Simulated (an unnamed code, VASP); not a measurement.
## One calculation of Ni, two programs

```
CELL_PARAMETERS angstrom
-1.38372 1.38372 1.39063
1.38372 -1.38372 1.39063
1.38372 1.38372 -1.39063
ATOMIC_POSITIONS crystal
Ni 0.00000 0.00000 0.00000
```

Change from the starting cell: strain +0.0050 x Voigt [0, 0, 1, 0, 0, 0], atoms carried along.

Alike in both runs: task single point; functional PBEsol; k mesh 24 × 24 × 24; occupations gaussian, width 0.15 eV; collinear spin.

```csv
,VASP,unnamed code
version,VASP 6.6.1,unnamed code
potentials or method,"VASP PAW PBE potentials, release 64 (Ni)","scalar-relativistic, plane waves, PAW"
plane-wave cutoff (eV),520,420
valence electrons in the cell,10,18
```

```tsv
	VASP	unnamed code	unnamed code less VASP
gap on the k mesh at the Fermi level (eV)	none	none	-
pressure (GPa)	-3.8	-3.8	+0.05
traceless stress, the component that is largest in VASP (GPa)	0.26	0.28	+0.019
net moment per atom (μB)	0.53	0.53	+0.008
size of the moment on the site where the two differ most (μB)	0.53	0.56	+0.029
```

VASP's potentials were made for PBE, not for PBEsol. Site moments also hang on the region over which each program counts them. A gap of «none» marks a metal or a gap that the smearing closes. VASP's potentials hold 10 valence electrons a cell and the unnamed code's 18, so a difference there can come from the potentials and not from the codes.

Run times:

- unnamed code: 47 s of wall time on 1 thread of an Intel Xeon Platinum 8259CL (Skylake/Cascade Lake), started by `dft run input.yaml --threads 1 --pin off --max-ram 2560MiB --backend cpu --events-out ev --progress --plain --runs-dir out`.

Each run was timed once on a shared host, so it is rough. A run may also have computed things that aren't shown. The unnamed code was a development build. These times show the scale of the cost.
